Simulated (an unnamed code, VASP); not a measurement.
# Two plane-wave programs on SiGe3Pt

```
Si Ge Pt
1.0
     2.02885   -3.51408    0.00000
    -6.08656   -3.51408    0.00000
     0.00000    0.00000   -7.63419
Si Ge Pt
2 6 2
Direct
  0.50000 0.50000 0.55165
  0.00000 0.00000 0.55165
  0.00000 0.66667 0.45534
  0.50000 0.16667 0.45534
  0.00000 0.66667 0.12014
  0.50000 0.16667 0.12014
  0.50000 0.50000 0.87424
  0.00000 0.00000 0.87424
  0.50000 0.83333 0.99863
  0.00000 0.33333 0.99863
```

Alike in both runs: task single point; functional PBE; k mesh 6 × 4 × 4; occupations gaussian, width 0.2 eV; no spin polarisation.

|  | VASP | unnamed code |
| --- | --- | --- |
| version | VASP 6.6.1 | unnamed code |
| potentials or method | VASP PAW PBE potentials, release 64 (Si, Ge_d, Pt) | scalar-relativistic, plane waves, PAW |
| plane-wave cutoff (eV) | 520 | 420 |
| valence electrons in the cell | 112 | 128 |

|  | VASP | unnamed code | unnamed code less VASP |
| --- | --- | --- | --- |
| gap on the k mesh at the Fermi level (eV) | none | none | - |
| pressure (GPa) | 0.0 | 0.0 | +0.04 |
| traceless stress, the component that is largest in VASP (GPa) | 0.10 | 0.10 | -0.001 |
| rms of the force components (eV/Å) | 0.010 | 0.008 | -0.0021 |

Atom by atom the forces differ by 0.003 eV/Å (rms over components). A gap of «none» marks a metal or a gap that the smearing closes. VASP's potentials hold 112 valence electrons a cell and the unnamed code's 128, so a difference there can come from the potentials and not from the codes.

Neither program's run includes spin-orbit coupling.

How long it took:

- unnamed code: 87 s of wall time on 1 thread of an Intel Xeon at 2.5 GHz (Skylake/Cascade Lake), started by `dft run input.yaml --threads 1 --pin off --max-ram 2560MiB --backend cpu --events-out ev --progress --plain --runs-dir out`.

Each time is that of a single run on a shared host, so it is rough. A time includes anything else that the run computed. The unnamed code was a development build. These times show the scale of the cost.
